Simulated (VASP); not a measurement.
# Na (I4/mmm) in VASP: notebook, part 2 of 2

VASP 6.6.1. The steps go on from the part before.

## 6. Single point, PBEsol

This run uses another cell than the first one, of 35.04 Å³/atom.

Input file INCAR:

```
PREC = Accurate
ENCUT = 520
EDIFF = 1E-6
ISMEAR = 0
SIGMA = 0.15
LREAL = F
LASPH = T
NELM = 60
ALGO = Normal
ISIF = 2
LWAVE = F
LCHARG = T
GGA = PS
LELF = T
LVHAR = T
NBANDS = 10
```

Input file KPOINTS:

```
regular mesh
0
Gamma
  16 16 16
```

Input file POSCAR:

```
Na
1.0
   -1.8014500000      1.8014500000      2.6991500000
    1.8014500000     -1.8014500000      2.6991500000
    1.8014500000      1.8014500000     -2.6991500000
Na
1
Direct
    0.0000000000      0.0000000000      0.0000000000
```

Potentials or basis: VASP PAW PBE potentials, release 64 (Na_pv).

On the command line:

```sh
$ cat potpaw_PBE.64/Na_pv/POTCAR > POTCAR
$ mpirun -np 1 vasp_std > vasp.out
```

Run time: 88 s. Hardware: 1 thread of AMD EPYC 7R43 (Zen 3), shared host; peak memory 0.19 GiB.

Results (log left out):

| Quantity | Value |
| --- | --- |
| Free energy | -1.4010 eV |
| Pressure | 0.3 GPa |
| Band gap on the k mesh | zero (an odd number of electrons rules out a gap without spin polarisation) |

Stress tensor (GPa, compression positive):
```
0.36 0.00 0.00
0.00 0.36 0.00
0.00 0.00 0.13
```

Levels at points of the mesh, in eV from the Fermi level:
```
           k point  band 1  band 2  band 3  band 4  band 5  band 6  band 7  band 8  band 9
(0.00, 0.00, 0.00)  -24.75  -24.75  -24.75   -3.41   11.31   11.52   11.52   12.59   13.20
(0.50, 0.00, 0.00)  -24.80  -24.76  -24.76    0.54    1.02    9.98   10.80   10.84   12.01
(0.50, 0.50, 0.00)  -24.79  -24.77  -24.77    2.02    2.57    6.26    7.19    7.23    9.41
(0.50, 0.50, 0.50)  -24.79  -24.77  -24.77    1.42    2.00    6.77    7.85    7.85    9.93
```

Caveat: the PAW data sets were made with another functional, which shifts forces and pressure a little.

## 7. Single point, PBEsol

This run uses another cell than the first one, of 35.67 Å³/atom.

Input file INCAR:

```
SYSTEM = Na
  PREC = Accurate
  ENCUT = 520
  EDIFF = 1E-7
  ISMEAR = 0
  SIGMA = 0.15
  LREAL = .FALSE.
  LASPH = .TRUE.
  NELM = 100
  ALGO = Normal
  ISIF = 2
  LWAVE = .FALSE.
  LCHARG = .TRUE.
  GGA = PS
  LELF = .TRUE.
  LVHAR = .TRUE.
  NBANDS = 10
```

Input file KPOINTS:

```
Automatic mesh
0
G
  16 16 16
  0 0 0
```

Input file POSCAR:

```
Na
1.0
   -1.8325000000      1.8325000000      2.6556500000
    1.8325000000     -1.8325000000      2.6556500000
    1.8325000000      1.8325000000     -2.6556500000
Na
1
Direct
    0.0000000000      0.0000000000      0.0000000000
```

Potentials or basis: VASP PAW PBE potentials, release 64 (Na_pv).

On the command line:

```sh
$ cat potpaw_PBE.64/Na_pv/POTCAR > POTCAR
$ mpirun -np 1 vasp_std > vasp.out
```

OUTCAR:

```text
SYSTEM = Na
   PREC = Accurate
   ENCUT = 520
   EDIFF = 1E-7
   ISMEAR = 0
   LREAL = .FALSE.
   LASPH = .TRUE.
   NELM = 100
   ISIF = 2
   GGA = PS

 ion  position               nearest neighbor table
   1  0.000  0.000  0.000-

  LATTYP: Found a body centered tetragonal cell.
 ALAT       =     3.6650000000
 C/A-ratio  =     1.4491950887

  Lattice vectors:

 A1 = (  -1.8325000000,   1.8325000000,   2.6556500000)
 A2 = (   1.8325000000,  -1.8325000000,   2.6556500000)
 A3 = (   1.8325000000,   1.8325000000,  -2.6556500000)

Analysis of symmetry for initial positions (statically):
=====================================================================
 Subroutine PRICEL returns:
 Original cell was already a primitive cell.

 Routine SETGRP: Setting up the symmetry group for a
 body centered tetragonal supercell.

 Subroutine GETGRP returns: Found 16 space group operations
 (whereof 16 operations were pure point group operations)
 out of a pool of 16 trial point group operations.

The static configuration has the point symmetry D_4h.

Analysis of symmetry for dynamics (positions and initial velocities):
=====================================================================
 Subroutine PRICEL returns:
 Original cell was already a primitive cell.

 Routine SETGRP: Setting up the symmetry group for a
 body centered tetragonal supercell.

 Subroutine GETGRP returns: Found 16 space group operations
 (whereof 16 operations were pure point group operations)
 out of a pool of 16 trial point group operations.

The dynamic configuration has the point symmetry D_4h.

 Subroutine INISYM returns: Found 16 space group operations
 (whereof 16 operations are pure point group operations),
 and found     1 'primitive' translations

----------------------------------------------------------------------------------------

                                     Primitive cell

  volume of cell :      35.6713

  direct lattice vectors                    reciprocal lattice vectors
    -1.832500000  1.832500000  2.655650000     0.000000000  0.272851296  0.188277823
     1.832500000 -1.832500000  2.655650000     0.272851296  0.000000000  0.188277823
     1.832500000  1.832500000 -2.655650000     0.272851296  0.272851296  0.000000000

  length of vectors
     3.710604994  3.710604994  3.710604994     0.331506212  0.331506212  0.385870003

  position of ions in fractional coordinates (direct lattice)
     0.000000000  0.000000000  0.000000000

  ion indices of the primitive-cell ions
   primitive index   ion index
                 1           1

----------------------------------------------------------------------------------------

 KPOINTS: Automatic mesh

Automatic generation of k-mesh.
 Grid dimensions read from file:
 generate k-points for:   16   16   16

 Generating k-lattice:

  Cartesian coordinates                     Fractional coordinates (reciprocal lattice)
     0.000000000  0.017053206  0.011767364     0.062500000  0.000000000  0.000000000
     0.017053206  0.000000000  0.011767364     0.000000000  0.062500000  0.000000000
     0.017053206  0.017053206  0.000000000     0.000000000  0.000000000  0.062500000

  Length of vectors
     0.020719138  0.020719138  0.024116875

  Shift w.r.t. Gamma in fractional coordinates (k-lattice)
     0.000000000  0.000000000  0.000000000

 Subroutine IBZKPT returns following result:
 ===========================================

 Found    349 irreducible k-points:

 Following reciprocal coordinates:
            Coordinates               Weight
  0.000000  0.000000  0.000000      1.000000
  0.062500  0.000000  0.000000      8.000000
  0.125000  0.000000  0.000000      8.000000
  0.187500  0.000000  0.000000      8.000000
  0.250000  0.000000  0.000000      8.000000
  0.312500  0.000000  0.000000      8.000000
[... 16 lines left out ...]
 -0.125000  0.062500  0.000000     16.000000
 -0.062500  0.062500  0.000000      4.000000
 [... further k-points ...]
   k-points           NKPTS =    349   k-points in BZ     NKDIM =    349   number of bands    NBANDS=     10
   number of dos      NEDOS =    301   number of ions     NIONS =      1
   total plane-waves  NPLWV =  21952
   dimension x,y,z NGX =    28 NGY =   28 NGZ =   28
   dimension x,y,z NGXF=    56 NGYF=   56 NGZF=   56
   ions per type =               1
   NGX,Y,Z   is equivalent  to a cutoff of  12.54, 12.54, 12.54 a.u.
   NGXF,Y,Z  is equivalent  to a cutoff of  25.09, 25.09, 25.09 a.u.
 SYSTEM =  Na
   PREC   = accura    normal or accurate (medium, high low for compatibility)
   ISTART =      0    job   : 0-new  1-cont  2-samecut
   ICHARG =      2    charge: 1-file 2-atom 10-const
   ISPIN  =      1    spin polarized calculation?
   LNONCOLLINEAR =      F non collinear calculations
   LSORBIT =      F    spin-orbit coupling
   LASPH  =      T    aspherical Exc in radial PAW
   ENCUT  =  520.0 eV  38.22 Ry    6.18 a.u.   6.90  6.90  6.90*2*pi/ulx,y,z
   NELM   =    100;   NELMIN=  2; NELMDL= -5     # of ELM steps
   EDIFF  = 0.1E-06   stopping-criterion for ELM
   LREAL  =      F    real-space projection
   EDIFFG = 0.1E-05   stopping-criterion for IOM
   NSW    =      0    number of steps for IOM
   IBRION =     -1    ionic relax: 0-MD 1-quasi-New 2-CG
   NFREE  =      0    steps in history (QN), initial steepest desc. (CG)
   ISIF   =      2    stress and relaxation
   ISYM   =      2    0-nonsym 1-usesym 2-fastsym
   POTIM  = 0.5000    time-step for ionic-motion
   TEBEG  =    0.0;   TEEND  =   0.0 temperature during run
   PSTRESS=    0.0 pullay stress
   NELECT =       7.0000    total number of electrons
   NUPDOWN=      -1.0000    fix difference up-down
   EMIN   =  10.00;   EMAX   =-10.00  energy-range for DOS
   EFERMI =   0.00;   METHOD = LEGACY
   ISMEAR =     0;   SIGMA  =   0.15  broadening in eV -4-tet -1-fermi 0-gaus
   EFERMI_NEDOS =   21; number of points for ismear=-14 and -15
   IALGO  =     38    algorithm
   IMIX   =      4    mixing-type and parameters
     AMIX     =   0.40;   BMIX     =  1.00
     AMIX_MAG =   1.60;   BMIX_MAG =  1.00
  volume/ion in A,a.u.               =      35.67       240.72
  Fermi-wavevector in a.u.,A,eV,Ry     =   0.951337  1.797767 12.313856  0.905043
  Thomas-Fermi vector in A             =   2.079798
   LORBIT       =      0    0 simple, 1 ext, 2 COOP (PROOUT), +10 PAW based schemes
   GGA     = PS    functional components
   LHFCALC =     F    Hartree Fock is set to
   AEXX    =    0.0000 exact exchange contribution
   IVDW    =     0    specifies the selected vdW correction
   LEPSILON=     F    determine dielectric tensor
   LRPA    =     F    only Hartree local field effects (RPA)
 non-spin polarized calculation
 Gauss-broadening in eV      SIGMA  =   0.15
  energy-cutoff  :      520.00
  volume of cell :       35.67
 maximum number of plane-waves:       986
   NGX = 13   NGY = 13   NGZ = 13

 number of electron       7.0000009 magnetization

 Free energy of the ion-electron system (eV)
  ---------------------------------------------------
  ext. energy  EPLUGINS =         0.00000000
  ---------------------------------------------------
  free energy    TOTEN  =        -1.40271246 eV

  energy without entropy =       -1.39789831  energy(sigma->0) =       -1.40030538

 E-fermi :   0.4260     XC(G=0):  -6.6032

 val. band max:        0.4226263074   @ k =   0.5000   0.1875   0.0625
 cond. band min:       0.4385601027   @ k =  -0.2500   0.4375   0.0625
 fundamental gap:      0.0159337953
 Fermi energy:         0.4260418009

 k-point     1 :       0.0000    0.0000    0.0000
  band No.  band energies     occupation
      1     -24.3351      2.00000
      2     -24.3351      2.00000
      3     -24.3351      2.00000
      4      -2.9445      2.00000
      5      11.6898      0.00000
      6      11.7789      0.00000
      7      11.7789      0.00000
      8      12.8702      0.00000
      9      13.4489      0.00000
     10      13.4492      0.00000
[... 287 lines left out ...]
 k-point    24 :      -0.0625    0.0625    0.0000
  band No.  band energies     occupation
      1     -24.3366      2.00000
      2     -24.3357      2.00000
      3     -24.3356      2.00000
      4      -2.8539      2.00000
      5      10.9128      0.00000
      6      11.1290      0.00000
      7      11.1926      0.00000
      8      12.9685      0.00000
      9      13.9106      0.00000
     10      14.1940      0.00000

 [... further k-points ...]

------------------------ aborting loop because EDIFF is reached ----------------------------------------

  FORCE on cell =-STRESS in cart. coord.  units (eV):
  Direction    XX          YY          ZZ          XY          YZ          ZX
  --------------------------------------------------------------------------------------
  -------------------------------------------------------------------------------------
  Total        0.0403286      0.0403286      0.0213054      0.0000000     -0.0000000      0.0000000
  in kB        1.8113607      1.8113607      0.9569340      0.0000000     -0.0000000      0.0000000
  external PRESSURE =       1.5265518 kB  Pullay stress =       0.0000000 kB

 VOLUME and BASIS-vectors are now :
 -----------------------------------------------------------------------------
  energy-cutoff  :      520.00
  volume of cell :       35.67
      direct lattice vectors                 reciprocal lattice vectors
    -1.832500000  1.832500000  2.655650000     0.000000000  0.272851296  0.188277823
     1.832500000 -1.832500000  2.655650000     0.272851296  0.000000000  0.188277823
     1.832500000  1.832500000 -2.655650000     0.272851296  0.272851296  0.000000000

 POSITION                                       TOTAL-FORCE (eV/Angst)
 -----------------------------------------------------------------------------------
      0.00000      0.00000      0.00000         0.000000      0.000000     -0.000000
 -----------------------------------------------------------------------------------
    total drift:                                0.000000     -0.000000      0.000000

  FREE ENERGIE OF THE ION-ELECTRON SYSTEM (eV)
  ---------------------------------------------------
  free  energy   TOTEN  =        -1.4027124573 eV

  energy  without entropy=       -1.3978983088  energy(sigma->0) =       -1.40030538
```

stdout:

```text
POSCAR found type information on POSCAR Na
 POSCAR found :  1 types and       1 ions
 scaLAPACK will be used
 -----------------------------------------------------------------------------
|                                                                             |
|                                                                             |
|     You enforced a specific xc type in the INCAR file but a different       |
|     I HOPE YOU KNOW WHAT YOU ARE DOING!                                     |
|                                                                             |
 -----------------------------------------------------------------------------

 LDA part: xc-table for (Slater+PW92), standard interpolation
 POSCAR, INCAR and KPOINTS ok, starting setup
 FFT: planning ... GRIDC
 FFT: planning ... GRID_SOFT
 FFT: planning ... GRID
 WAVECAR not read
 entering main loop
```

It took 85 s on 1 thread of AMD EPYC 7R43 (Zen 3), shared host; peak memory 0.19 GiB.

Results:

| Item | Value |
| --- | --- |
| Free energy | -1.4027 eV |
| Pressure | 0.2 GPa |
| Band gap on the k mesh | zero (an odd number of electrons rules out a gap without spin polarisation) |

Caveat: the PAW data sets were made with another functional, which shifts forces and pressure a little.

## 8. The runs side by side

```csv
cell,gap on the mesh (eV),pressure (GPa)
"a = 3.649 Å, angles 120.8, 120.8, 88.6°, 1 atom",none,0.6
"a = 3.680 Å, angles 121.4, 121.4, 87.6°, 1 atom",none,0.6
"a = 3.649 Å, angles 119.7, 119.7, 90.5°, 1 atom",none,0.4
"a = 3.680 Å, angles 120.3, 120.3, 89.5°, 1 atom",none,0.3
"a = 3.712 Å, angles 121.9, 121.9, 86.7°, 1 atom",none,0.3
"a = 3.711 Å, angles 120.8, 120.8, 88.6°, 1 atom",none,0.2
```

Alike in all rows: task single point; level PBEsol; potentials or basis VASP PAW PBE potentials, release 64 (Na_pv); no spin polarisation; k mesh 16 × 16 × 16; cutoff (eV) 520; smearing gaussian 0.15 eV.

Caveats: the PAW data sets were made with another functional, which shifts forces and pressure a little.

Total energies depend on the potentials used, so only differences within one code and one set of settings carry meaning.

The gap in the log of VASP goes by the Fermi energy; the results here count the filled bands.